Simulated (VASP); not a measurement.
## CsCl: electric field gradients with LDA

CsCl:

```
Cs Cl
1.0
    -0.03510    3.49245    3.49245
     3.49245   -0.03510    3.49245
     3.49245    3.49245   -0.03510
Cs Cl
1 1
Direct
  0.00000 0.00000 0.00000
  0.50000 0.50000 0.50000
```

This cell differs from its parent crystal: equal xy, yz and zx shear strains of -1 %.

```
Program                : VASP 6.6.1
Task                   : electric field gradients
Functional             : LDA
Potentials or basis    : VASP PAW LDA potentials, release 64 (Cs_sv, Cl)
Cutoff                 : 400 eV
k mesh                 : 6 × 6 × 6
Occupations            : fermi-dirac, width 0.02 eV
Spin                   : no spin polarisation
Dipole correction      : no
Further INCAR settings : ALGO = Normal; EDIFF = 1e-08; NBANDS = 15
```

```json
{
 "Pressure": "-1.7 GPa",
 "Band gap on the k mesh": "4.47 eV (least direct gap 4.49 eV)",
 "Largest electric field gradient by atom": "Cs +4.5; Cl -0.9 V/Å²"
}
```

Levels at points of the mesh, in eV from the valence-band top:
```
           k point  band 6  band 7  band 8  band 9  band 10  band 11
(0.00, 0.00, 0.00)   -0.02   -0.02   -0.01    4.47     6.75     6.75
(0.50, 0.00, 0.00)   -0.70   -0.39   -0.37    6.62     7.37     8.44
(0.50, 0.50, 0.00)   -0.02   -0.01    0.00    5.20     7.03     8.73
(0.50, 0.50, 0.50)   -0.69   -0.40   -0.40    6.66     7.40     8.54
```

Electric field gradients, principal values (V/Å²):
```
atom   least  middle  greatest (by size)
1 Cs  -2.272  -2.272               4.543
2 Cl   0.451   0.451              -0.903
```

It took 35 s on 1 thread of Intel Xeon 8259CL, on a shared host, peak memory 0.16 GiB.

Caveat: the cell differs from its parent crystal (equal xy, yz and zx shear strains of -1 %); without QUAD_EFG the Cq values of the log hold for a quadrupole moment of 1 mb, not for the nuclei; spin-orbit coupling is left out, which moves the levels of the heavy elements. A k mesh can miss the band edges.
